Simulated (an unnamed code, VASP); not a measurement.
# Al2O3: VASP beside the unnamed code

```
CELL_PARAMETERS angstrom
2.71425 0.00000 0.00000
-1.35713 2.35061 0.00000
0.00000 0.00000 10.54347
ATOMIC_POSITIONS crystal
Al 0.00000 0.00000 0.14999
Al 0.00000 0.00000 0.85001
O 0.33333 0.66667 0.22232
O 0.66667 0.33333 0.00000
O 0.33333 0.66667 0.77768
```

Alike in both runs: task single point; functional r2SCAN; k mesh 12 × 12 × 4; occupations gaussian, width 0.05 eV; no spin polarisation.

|  | VASP | unnamed code |
| --- | --- | --- |
| version | VASP 6.6.1 | unnamed code |
| potentials or method | VASP PAW PBE potentials, release 64 (Al, O) | scalar-relativistic, plane waves, PAW |
| plane-wave cutoff (eV) | 520 | 500 |
| valence electrons in the cell | 24 | 24 |

|  | VASP | unnamed code | unnamed code less VASP |
| --- | --- | --- | --- |
| gap on the k mesh at the Fermi level (eV) | 5.14 | 5.12 | -0.021 |
| least direct gap on the mesh (eV) | 5.14 | 5.12 | -0.021 |
| pressure (GPa) | 6.1 | 6.1 | -0.07 |
| traceless stress, the component that is largest in VASP (GPa) | -32.75 | -32.36 | +0.396 |
| rms of the force components (eV/Å) | 0.893 | 0.894 | +0.0018 |

VASP's potentials were made for PBE, not for r2SCAN. Atom by atom the forces differ by 0.010 eV/Å (rms over components).

Cost of the runs:

|  | VASP | unnamed code |
| --- | --- | --- |
| wall time | not given | 17 s |
| run on | 1 core | 1 thread |
| processor | Intel Xeon 8259CL | virtual AMD Turin (Zen 5) |
| launch command | `mpirun -np 1 vasp_std > vasp.out` | `dft run input.yaml --threads 1 --pin off --max-ram 2560MiB --backend cpu --events-out ev --progress --plain --runs-dir out` |

Each run was timed once on a host shared with other jobs, which can slow it. A time includes anything else that the run computed. The unnamed code was a development build.
